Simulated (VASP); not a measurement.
Input of a VASP 6.6.1 run:

POSCAR

```
GdMn
1.0
    3.6371248547      0.0000000000      0.0000000000
    0.0000000000      3.6371248547      0.0000000000
    0.0000000000      0.0000000000      3.6371248547
Gd Mn
1 1
Direct
    0.0000000000      0.0000000000      0.0000000000
    0.5000000000      0.5000000000      0.5000000000
```

INCAR.step1

```
PREC     = Accurate       # precision mode
ENCUT    = 520            # plane-wave cutoff, eV
ISMEAR   = 0              # smearing method
SIGMA    = 0.05           # smearing width, eV
LREAL    = F              # projectors in reciprocal space
LASPH    = T              # aspherical terms in the spheres
NELM     = 150            # most SCF steps
ISPIN    = 2              # spin polarisation
MAGMOM   = 7 -3.5         # initial moments
LMAXMIX  = 6              # l up to which the mixer works
NBANDS   = 26             # bands
GGA      = PE             # functional
ALGO     = Normal         # electronic algorithm
EDIFF    = 1E-4           # SCF threshold, eV
LWAVE    = T              # write WAVECAR
LCHARG   = F              # write CHGCAR
```

INCAR.step2

```
PREC     = Accurate       # precision mode
ENCUT    = 520            # plane-wave cutoff, eV
EDIFF    = 1E-7           # SCF threshold, eV
ISMEAR   = 0              # smearing method
SIGMA    = 0.05           # smearing width, eV
LREAL    = F              # projectors in reciprocal space
LASPH    = T              # aspherical terms in the spheres
NELM     = 150            # most SCF steps
ALGO     = Normal         # electronic algorithm
ISIF     = 2              # what is computed and relaxed
LWAVE    = F              # write WAVECAR
LCHARG   = F              # write CHGCAR
ISPIN    = 2              # spin polarisation
MAGMOM   = 7 -3.5         # initial moments
LORBIT   = 11             # projections on sites
LMAXMIX  = 6              # l up to which the mixer works
METAGGA  = R2SCAN         # meta-GGA
LMIXTAU  = T            
NBANDS   = 26             # bands
ISTART   = 1
```

The input KPOINTS:

```
Automatic mesh
0
Gamma
  10 10 10
```

Potentials or basis: VASP PAW PBE potentials, release 64 (Gd, Mn_pv).

Run with:

```console
$ cat potpaw_PBE.64/Gd/POTCAR potpaw_PBE.64/Mn_pv/POTCAR > POTCAR
$ cp INCAR.step1 INCAR
$ mpirun -np 1 vasp_std > vasp.out
$ cp INCAR.step2 INCAR
$ mpirun -np 1 vasp_std > vasp.out
```

Problem. What does it give for the site moments?

Solution. Gd +7.07; Mn -4.06 μB.

Problem. Predict the net moment.

Solution. 3.66 μB per cell.

Problem. Predict the pressure.

Solution. 0.0 GPa.

Caveat: the PAW data sets were made with another functional, which shifts forces and pressure a little. The state reached can hang on the start; a lower one may exist.

Cost: the r2SCAN single point behind this (2 atoms in its input) took 7.7 min of wall time on one MPI rank of Intel Xeon Platinum 8488C (Sapphire Rapids). The host was shared, so the time is rough.
